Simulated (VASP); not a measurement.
# HgTe: single point with r2SCAN

The system is HgTe.

```
Hg Te
1.0
     4.67503    0.00000    0.00000
    -2.33751    4.04869    0.00000
     0.00000    0.00000   10.38607
Hg Te
3 3
Direct
  0.30897 0.30897 0.00000
  0.00000 0.69103 0.66667
  0.69103 0.00000 0.33333
  0.48891 0.48891 0.50000
  0.00000 0.51109 0.16667
  0.51109 0.00000 0.83333
```

```yaml
Program: VASP 6.6.1
Task: single point
Functional: r2SCAN
Potentials_or_basis: VASP PAW PBE potentials, release 64 (Hg, Te)
Cutoff: 520 eV
k_mesh: 6 × 6 × 4
Occupations: gaussian, width 0.02 eV
Spin: no spin polarisation
Dipole_correction: no
Further_INCAR_settings: ALGO = Normal; EDIFF = 1e-06; NBANDS = 36
```

```
Pressure               : 0.1 GPa
Largest force          : 0.037 eV/Å
Band gap on the k mesh : 0.94 eV (least direct gap 1.11 eV)
```

Forces in eV/Å, atoms in the order of the input:
```
Hg   0.003  0.005  0.000
Hg   0.003 -0.005  0.000
Hg  -0.006  0.000  0.000
Te  -0.018 -0.032  0.000
Te  -0.018  0.032  0.000
Te   0.037  0.000  0.000
```

Levels at points of the mesh, in eV from the valence-band top:
```tsv
k point	band 25	band 26	band 27	band 28	band 29	band 30
(0.00, 0.00, 0.00)	-0.18	-0.17	-0.17	0.94	2.54	2.54
(0.50, 0.00, 0.00)	-1.30	-1.04	-0.86	1.05	1.94	2.09
(0.00, 0.00, 0.50)	-0.27	-0.27	0.00	1.81	1.81	2.52
(0.50, 0.00, 0.50)	-1.93	-1.02	-0.74	1.34	1.88	2.72
```

Run time: 11 min on 1 thread of Intel(R) Xeon(R) Platinum 8488C (Sapphire Rapids) (shared host), peak memory 0.43 GiB.

Caveat: the PAW data sets were made with another functional, which shifts forces and pressure a little; spin-orbit coupling is left out, which moves the levels of the heavy elements. A k mesh can miss the band edges.
